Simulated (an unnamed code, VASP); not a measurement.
## CO2: VASP beside the unnamed code

```
C O
1.0
    10.70000    0.00000    0.00000
     0.00000   10.90000    0.00000
     0.00000    0.00000    9.40000
C O
1 2
Direct
  0.50000 0.50000 0.50000
  0.57736 0.57594 0.50000
  0.42264 0.42406 0.50000
```

Alike in both runs: functional PBE; dispersion D3(BJ); k mesh 1 × 1 × 1; occupations gaussian, width 0.01 eV; no spin polarisation.

The unnamed code relaxed the structure, and its values are those at the end. VASP's run is a single point on that final structure, the one shown.

|  | VASP | unnamed code |
| --- | --- | --- |
| version | VASP 6.6.1 | unnamed code |
| potentials or method | VASP PAW PBE potentials, release 64 (C, O) | scalar-relativistic, plane waves, PAW |
| plane-wave cutoff (eV) | 520 | 420 |
| valence electrons in the cell | 16 | 16 |

|  | VASP | unnamed code | unnamed code less VASP |
| --- | --- | --- | --- |
| gap on the k mesh at the Fermi level (eV) | 7.99 | 7.99 | 0.000 |
| rms of the force components (eV/Å) | 0.299 | 0.000 | -0.2988 |

One of these differences is far larger than is usual between the two programs; its cause wasn't traced. The unnamed code's warnings: structure snapped to symmetry.

Noted on VASP's run: the standard files for N, O and F lose accuracy on very short bonds.

Run times:

|  | VASP | unnamed code |
| --- | --- | --- |
| wall time | not given | 4.6 s |
| run on | 1 core | 2 threads |
| processor | virtual AMD Turin | Arm Neoverse V1 |
| launch command | `mpirun -np 1 vasp_gam > vasp.out` | `dft run input.yaml --threads 2 --pin off --max-ram 5120MiB --backend cpu --events-out ev --progress --plain --runs-dir out` |

Each run was timed once on a host shared with other jobs, which can slow it. The unnamed code's time covers its whole relaxation, of 3 steps. The unnamed code was a development build. These times show the scale of the cost.
